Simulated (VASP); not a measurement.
Write the native input for VASP 6.6.1 that does the following.

| Item | Value |
| --- | --- |
| Task | single point |
| Functional | PBE |
| Potentials or basis | VASP PAW PBE potentials, release 64 (K_sv, Br) |
| Cutoff | 500 eV |
| k mesh | 6 × 6 × 6 |
| Occupations | gaussian, width 0.02 eV |
| Spin | no spin polarisation |
| Dipole correction | no |
| Further INCAR settings | ALGO = Normal; EDIFF = 1e-06; NBANDS = 15 |

The structure of KBr lies in POSCAR:

```
KBr
1.0
    0.0000000000      3.2925000000      3.2925000000
    3.2925000000      0.0000000000      3.2925000000
    3.2925000000      3.2925000000      0.0000000000
K Br
1 1
Direct
    0.0068337130      0.0068337130     -0.0068337130
    0.5000000000      0.5000000000      0.5000000000
```

This cell differs from its parent crystal: one atom moved.

These files were run (other wordings do the same):

INCAR

```
ALGO     = Normal         # electronic algorithm
EDIFF    = 1E-6           # SCF threshold, eV
ENCUT    = 500            # plane-wave cutoff, eV
GGA      = PE             # functional
GGA_COMPAT= F            
ISIF     = 2              # what is computed and relaxed
ISMEAR   = 0              # smearing method
LASPH    = T              # aspherical terms in the spheres
LCHARG   = T              # write CHGCAR
LELF     = T              # ELF
LREAL    = F              # projectors in reciprocal space
LVHAR    = T            
LWAVE    = F              # write WAVECAR
NBANDS   = 15             # bands
NELM     = 120            # most SCF steps
PREC     = Accurate       # precision mode
SIGMA    = 0.02           # smearing width, eV
```

KPOINTS

```
k-points
0
Gamma
  6 6 6
```

Potentials or basis: VASP PAW PBE potentials, release 64 (K_sv, Br).

Run with:

```bash
$ cat potpaw_PBE.64/K_sv/POTCAR potpaw_PBE.64/Br/POTCAR > POTCAR
$ mpirun -np 1 vasp_std > vasp.out
```

Results of the run:

```json
{"Pressure": "0.9 GPa", "Largest force": "0.058 eV/Å", "Band gap on the k mesh": "4.45 eV"}
```

Caveat: the cell differs from its parent crystal (one atom moved).

It took 51 s on 1 thread of Intel Xeon 8259CL (shared host), peak memory 0.21 GiB.
